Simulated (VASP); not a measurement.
# AlCu (rocksalt type) (Fm-3m) in VASP: further runs

AlCu (rocksalt type) is run at these levels: PBE; tasks: single point, relaxation of cell and atoms.

Program: VASP 6.6.1. These are calculated values, not measurements. Logs are shortened: lines on timing, memory, paths and dates and some standing lists are left out, and cuts for length are marked.

## (1) The cell of the first run

Symmetry: Fm-3m, No. 225, cubic system. The conventional cell has a = 5.051 Å, b = 5.051 Å, c = 5.051 Å, α = 90.00°, β = 90.00°, γ = 90.00°. Within 3.3 Å of Cu (site symmetry m-3m) lie 6 Al at 2.53 Å. Within 3.3 Å of Al (site symmetry m-3m) lie 6 Cu at 2.53 Å.

## (2) Single point, PBE

The input, INCAR:

```
ALGO = Normal
EDIFF = 1E-7
ENCUT = 520
GGA = PE
ISIF = 2
ISMEAR = -1
LASPH = True
LCHARG = False
LREAL = False
LWAVE = False
NBANDS = 14
NELM = 60
PREC = Accurate
SIGMA = 0.05
```

The input, KPOINTS:

```
k-points
0
Gamma
  14 14 14
```

The input, POSCAR:

```
AlCu
1.0
    0.0000000000      2.5254749652      2.5254749652
    2.5254749652      0.0000000000      2.5254749652
    2.5254749652      2.5254749652      0.0000000000
Cu Al
1 1
Direct
    0.0000000000      0.0000000000      0.0000000000
    0.5000000000      0.5000000000      0.5000000000
```

Potentials or basis: VASP PAW PBE potentials, release 64 (Cu, Al).

Started as:

```console
$ cat potpaw_PBE.64/Cu/POTCAR potpaw_PBE.64/Al/POTCAR > POTCAR
$ mpirun -np 1 vasp_std > vasp.out
```

OUTCAR:

```text
EDIFF = 1E-7
   ENCUT = 520
   GGA = PE
   ISIF = 2
   ISMEAR = -1
   LASPH = True
   LREAL = False
   NELM = 60
   PREC = Accurate

 ion  position               nearest neighbor table
   1  0.000  0.000  0.000-   2 2.53   2 2.53   2 2.53   2 2.53   2 2.53   2 2.53
   2  0.500  0.500  0.500-   1 2.53   1 2.53   1 2.53   1 2.53   1 2.53   1 2.53

  LATTYP: Found a face centered cubic cell.
 ALAT       =     5.0509499304

  Lattice vectors:

 A1 = (   0.0000000000,   2.5254749652,   2.5254749652)
 A2 = (   2.5254749652,   0.0000000000,   2.5254749652)
 A3 = (   2.5254749652,   2.5254749652,   0.0000000000)

Analysis of symmetry for initial positions (statically):
=====================================================================
 Subroutine PRICEL returns:
 Original cell was already a primitive cell.

 Routine SETGRP: Setting up the symmetry group for a
 face centered cubic supercell.

 Subroutine GETGRP returns: Found 48 space group operations
 (whereof 48 operations were pure point group operations)
 out of a pool of 48 trial point group operations.

The static configuration has the point symmetry O_h .

Analysis of symmetry for dynamics (positions and initial velocities):
=====================================================================
 Subroutine PRICEL returns:
 Original cell was already a primitive cell.

 Routine SETGRP: Setting up the symmetry group for a
 face centered cubic supercell.

 Subroutine GETGRP returns: Found 48 space group operations
 (whereof 48 operations were pure point group operations)
 out of a pool of 48 trial point group operations.

The dynamic configuration has the point symmetry O_h .

 Subroutine INISYM returns: Found 48 space group operations
 (whereof 48 operations are pure point group operations),
 and found     1 'primitive' translations

----------------------------------------------------------------------------------------

                                     Primitive cell

  volume of cell :      32.2151

  direct lattice vectors                    reciprocal lattice vectors
     0.000000000  2.525474965  2.525474965    -0.197982560  0.197982560  0.197982560
     2.525474965  0.000000000  2.525474965     0.197982560 -0.197982560  0.197982560
     2.525474965  2.525474965  0.000000000     0.197982560  0.197982560 -0.197982560

  length of vectors
     3.571560947  3.571560947  3.571560947     0.342915854  0.342915854  0.342915854

  position of ions in fractional coordinates (direct lattice)
     0.000000000  0.000000000  0.000000000
     0.500000000  0.500000000  0.500000000

  ion indices of the primitive-cell ions
[... 86 lines left out ...]
   NELECT =      14.0000    total number of electrons
   NUPDOWN=      -1.0000    fix difference up-down
   EMIN   =  10.00;   EMAX   =-10.00  energy-range for DOS
   EFERMI =   0.00;   METHOD = LEGACY
   ISMEAR =    -1;   SIGMA  =   0.05  broadening in eV -4-tet -1-fermi 0-gaus
   EFERMI_NEDOS =   21; number of points for ismear=-14 and -15
   IALGO  =     38    algorithm
   IMIX   =      4    mixing-type and parameters
     AMIX     =   0.40;   BMIX     =  1.00
     AMIX_MAG =   1.60;   BMIX_MAG =  1.00
  volume/ion in A,a.u.               =      16.11       108.70
  Fermi-wavevector in a.u.,A,eV,Ry     =   1.240027  2.343311 20.921226  1.537667
  Thomas-Fermi vector in A             =   2.374485
   LORBIT       =      0    0 simple, 1 ext, 2 COOP (PROOUT), +10 PAW based schemes
   GGA     = PE    functional components
   LHFCALC =     F    Hartree Fock is set to
   AEXX    =    0.0000 exact exchange contribution
   IVDW    =     0    specifies the selected vdW correction
   LEPSILON=     F    determine dielectric tensor
   LRPA    =     F    only Hartree local field effects (RPA)
 non-spin polarized calculation
  energy-cutoff  :      520.00
  volume of cell :       32.22
 maximum number of plane-waves:       893
   NGX = 13   NGY = 13   NGZ = 13

 number of electron      14.0000004 magnetization

 Free energy of the ion-electron system (eV)
  ---------------------------------------------------
  ext. energy  EPLUGINS =         0.00000000
  ---------------------------------------------------
  free energy    TOTEN  =        -7.03504381 eV

  energy without entropy =       -7.02782833  energy(sigma->0) =       -7.03143607

 E-fermi :   6.4768     XC(G=0): -10.6112

 val. band max:        6.4657706739   @ k =  -0.4286   0.4286   0.1429
 cond. band min:       6.4915081541   @ k =  -0.2857   0.2857   0.0714
 fundamental gap:      0.0257374801
 Fermi energy:         6.4767975556

 k-point     1 :       0.0000    0.0000    0.0000
  band No.  band energies     occupation
      1      -3.1111      2.00000
      2       2.9632      2.00000
      3       2.9632      2.00000
      4       2.9703      2.00000
      5       2.9703      2.00000
      6       2.9703      2.00000
      7      11.9455      0.00000
      8      11.9455      0.00000
      9      11.9455      0.00000
     10      15.6469      0.00000
     11      15.6469      0.00000
     12      15.6469      0.00000
     13      17.4361      0.00000
     14      18.9284      0.00000
[... 377 lines left out ...]
      1      -1.8061      2.00000
      2       2.6909      2.00000
      3       2.7906      2.00000
      4       2.9202      2.00000
      5       3.1384      2.00000
      6       3.1821      2.00000
      7       7.6763      0.00000
      8       9.9074      0.00000
      9      11.6905      0.00000
     10      12.0366      0.00000
     11      14.4452      0.00000
     12      17.3012      0.00000
     13      17.5175      0.00000
     14      19.8170      0.00000

 [... further k-points ...]

------------------------ aborting loop because EDIFF is reached ----------------------------------------

  FORCE on cell =-STRESS in cart. coord.  units (eV):
  Direction    XX          YY          ZZ          XY          YZ          ZX
  --------------------------------------------------------------------------------------
  -------------------------------------------------------------------------------------
  Total        0.0301411      0.0301411      0.0301411     -0.0000000     -0.0000000     -0.0000000
  in kB        1.4990295      1.4990295      1.4990295     -0.0000000     -0.0000000     -0.0000000
  external PRESSURE =       1.4990295 kB  Pullay stress =       0.0000000 kB

 VOLUME and BASIS-vectors are now :
 -----------------------------------------------------------------------------
  energy-cutoff  :      520.00
  volume of cell :       32.22
      direct lattice vectors                 reciprocal lattice vectors
     0.000000000  2.525474965  2.525474965    -0.197982560  0.197982560  0.197982560
     2.525474965  0.000000000  2.525474965     0.197982560 -0.197982560  0.197982560
     2.525474965  2.525474965  0.000000000     0.197982560  0.197982560 -0.197982560

 POSITION                                       TOTAL-FORCE (eV/Angst)
 -----------------------------------------------------------------------------------
      0.00000      0.00000      0.00000         0.000000      0.000000     -0.000000
      2.52547      2.52547      2.52547        -0.000000      0.000000      0.000000
 -----------------------------------------------------------------------------------
    total drift:                               -0.000000     -0.000000      0.000000

  FREE ENERGIE OF THE ION-ELECTRON SYSTEM (eV)
  ---------------------------------------------------
  free  energy   TOTEN  =        -7.0350438095 eV

  energy  without entropy=       -7.0278283304  energy(sigma->0) =       -7.03143607
```

OSZICAR:

```text
N       E                     dE             d eps       ncg     rms          rms(c)
DAV:   1     0.546390671898E+02    0.54639E+02   -0.63298E+03  2964   0.122E+03
DAV:   2    -0.624806447227E+01   -0.60887E+02   -0.55320E+02  3008   0.201E+02
DAV:   3    -0.845604428120E+01   -0.22080E+01   -0.21356E+01  3922   0.443E+01
DAV:   4    -0.849399792939E+01   -0.37954E-01   -0.37938E-01  3288   0.473E+00
DAV:   5    -0.849545548240E+01   -0.14576E-02   -0.14575E-02  4480   0.106E+00    0.112E+01
DAV:   6    -0.943113178615E+01   -0.93568E+00   -0.33618E+01  3446   0.146E+02    0.925E+00
DAV:   7    -0.709558187137E+01    0.23355E+01   -0.65202E+00  3578   0.658E+01    0.141E+00
DAV:   8    -0.704090671195E+01    0.54675E-01   -0.36164E-01  4192   0.131E+01    0.544E-01
DAV:   9    -0.703512431562E+01    0.57824E-02   -0.17867E-02  3600   0.117E+00    0.935E-02
DAV:  10    -0.703504302542E+01    0.81290E-04   -0.64682E-04  4630   0.489E-01    0.480E-02
DAV:  11    -0.703506152146E+01   -0.18496E-04   -0.40855E-05  4168   0.135E-01    0.353E-02
DAV:  12    -0.703504446886E+01    0.17053E-04   -0.81777E-05  3704   0.231E-01    0.588E-03
DAV:  13    -0.703504416034E+01    0.30852E-06   -0.18054E-06  4092   0.163E-02    0.177E-03
DAV:  14    -0.703504390660E+01    0.25373E-06   -0.11129E-07  1948   0.782E-03    0.338E-04
DAV:  15    -0.703504380951E+01    0.97088E-07   -0.29851E-08  1690   0.299E-03
   1 F= -.70350438E+01 E0= -.70314361E+01  d E =-.721548E-02
```

Run time: 76 s. Hardware: 1 thread of Intel Xeon 8259CL, shared host; peak memory 0.19 GiB.

What came out:

| Quantity | Value |
| --- | --- |
| Free energy | -7.0350 eV |
| Pressure | 0.1 GPa |
| Band gap on the k mesh | zero (bands 7 and 8 overlap by 6.98 eV) |

## (3) Relaxation of cell and atoms, PBE

This run uses another cell than the first one, of 15.98 Å³/atom.

The input, INCAR:

```
PREC = Accurate
ENCUT = 600
EDIFF = 1E-6
ISMEAR = -1
SIGMA = 0.05
LREAL = False
LASPH = True
NELM = 100
ALGO = Normal
ISIF = 3
LWAVE = False
LCHARG = False
GGA = PE
IBRION = 2
NSW = 60
EDIFFG = -0.005
```

The input, KPOINTS:

```
regular mesh
0
Gamma
  14 14 14
```

The input, POSCAR:

```
AlCu
1.0
    0.0000000000      2.5189918944      2.5189918944
    2.5189918944      0.0000000000      2.5189918944
    2.5189918944      2.5189918944      0.0000000000
Cu Al
1 1
Direct
    0.0000000000      0.0000000000      0.0000000000
    0.5000000000      0.5000000000      0.5000000000
```

Potentials or basis: VASP PAW PBE potentials, release 64 (Cu, Al).

Started as:

```console
$ cat potpaw_PBE.64/Cu/POTCAR potpaw_PBE.64/Al/POTCAR > POTCAR
$ mpirun -np 1 vasp_std > vasp.out
```

Run time: 88 s. Hardware: 1 thread of Intel Xeon 8259CL, shared host; peak memory 0.2 GiB.

The run converged. Its results:

```yaml
Free_energy: -7.0352 eV
Relaxed_volume: 16.18 Å³/atom
Relaxed_cell: a = 3.577 Å, b = 3.577 Å, c = 3.577 Å, α = 60.00°, β = 60.00°, γ = 60.00°
Space_group_after_relaxing_to_0.1_Å: Fm-3m (No. 225)
Energy_gained_by_relaxing: 0.4 meV/atom
Ionic_steps: 2
Pressure_after_relaxing: 0.0 GPa
Band_gap_on_the_k_mesh: zero (bands 7 and 8 overlap by 6.96 eV)
```

Step by step:
```csv
step,energy change (eV),largest force (eV/Å),pressure (GPa),volume (Å³)
1,0.0000,0.0000,0.83,31.97
2,-0.0008,0.0000,0.00,32.35
```

Final structure:
```
CELL_PARAMETERS angstrom
0.00000 2.52907 2.52907
2.52907 0.00000 2.52907
2.52907 2.52907 0.00000
ATOMIC_POSITIONS crystal
Cu 0.00000 0.00000 0.00000
Al 0.50000 0.50000 0.50000
```

Levels at points of the mesh, in eV from the Fermi level:
```csv
k point,band 3,band 4,band 5,band 6,band 7,band 8,band 9,band 10,band 11
"(0.00, 0.00, 0.00)",-3.50,-3.49,-3.49,-3.49,5.45,5.45,5.45,9.16,9.16
"(0.50, 0.00, 0.00)",-3.78,-3.78,-3.14,-3.14,-2.55,5.62,5.62,6.20,6.20
"(0.50, 0.50, 0.00)",-3.49,-3.33,-3.04,-3.04,-1.86,1.06,1.06,3.44,5.16
```
